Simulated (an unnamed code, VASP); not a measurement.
**One calculation of WS2, two programs**

INCAR

```
SYSTEM = WS2
PREC     = Accurate       ! precision mode
ENCUT    = 600            ! plane-wave cutoff, eV
EDIFF    = 1E-6           ! SCF threshold, eV
ISMEAR   = -1             ! smearing method
SIGMA    = 0.08           ! smearing width, eV
LREAL    = .FALSE.        ! projectors in reciprocal space
LASPH    = .TRUE.         ! aspherical terms in the spheres
NELM     = 80             ! most SCF steps
ALGO     = Normal         ! electronic algorithm
ISIF     = 3              ! what is computed and relaxed
LWAVE    = .FALSE.        ! write WAVECAR
LCHARG   = .FALSE.        ! write CHGCAR
GGA      = PE             ! functional
IBRION   = 2              ! ionic algorithm
NSW      = 100            ! ionic steps
EDIFFG   = -0.005         ! ionic threshold
```

KPOINTS

```
Automatic mesh
0
G
  11 11 11
  0 0 0
```

File POSCAR:

```
WS2
1.0
    0.0000000000      2.7909527271      2.7909527271
    2.7909527271      0.0000000000      2.7909527271
    2.7909527271      2.7909527271      0.0000000000
W S
1 2
Direct
    0.0000000000      0.0000000000      0.0000000000
    0.2500000000      0.2500000000      0.2500000000
    0.7500000000      0.7500000000      0.7500000000
```

Input for the unnamed code:

```yaml
crystal:
  lattice:
    - [0.0, 2.7909527271, 2.7909527271]
    - [2.7909527271, 0.0, 2.7909527271]
    - [2.7909527271, 2.7909527271, 0.0]
  atoms:
    - { symbol: W, position: [0.0, 0.0, 0.0] }
    - { symbol: S, position: [0.25, 0.25, 0.25] }
    - { symbol: S, position: [0.75, 0.75, 0.75] }
kpoints:
  mp_grid: { grid: [11, 11, 11] }
scf:
  occupations: { method: fermi_dirac, width: 0.08 }
hamiltonian:
  xc: pbe
  pseudopotentials: { kind: paw }
output:
  forces: true
  stress: true
  write_density: true
  write_potential: true
  elf: true
  volumetric_format: npy
relax:
  f_tol: 0.005
  max_steps: 80
  cell: {}
```

Alike in both runs: task relaxation of cell and atoms; functional PBE; k mesh 11 × 11 × 11; occupations fermi-dirac, width 0.08 eV; no spin polarisation.

|  | VASP | unnamed code |
| --- | --- | --- |
| version | VASP 6.6.1 | unnamed code |
| potentials or method | VASP PAW PBE potentials, release 64 (W_sv, S) | PAW with the unnamed code's default frozen-core files, scalar-relativistic |
| plane-wave cutoff (eV) | 600 | 420 |
| valence electrons in the cell | 26 | 26 |

The unnamed code gave:

| Item | Value |
| --- | --- |
| relaxed volume (Å³/atom) | 16.89 |
| relaxed cell length with the largest relative difference (Å) | 4.154 |

**Question.** Estimate VASP's values.

**Answer.** Relaxed volume (Å³/atom): 16.91; relaxed cell length with the largest relative difference (Å): 4.155.

Spin-orbit coupling is off throughout. Noted on VASP's run: the volume moved by over 15 %.

Run times:

- unnamed code: 6.3 s of wall time on 1 thread of an Intel Xeon 6975P-C (Granite Rapids), started by `dft run input.yaml --threads 1 --pin off --max-ram 3072MiB --backend cpu --events-out ev --progress --plain --runs-dir out`.

Each run was timed once on a shared host, so it is rough. The unnamed code's time covers its whole relaxation, of 5 steps. The unnamed code was a development build.
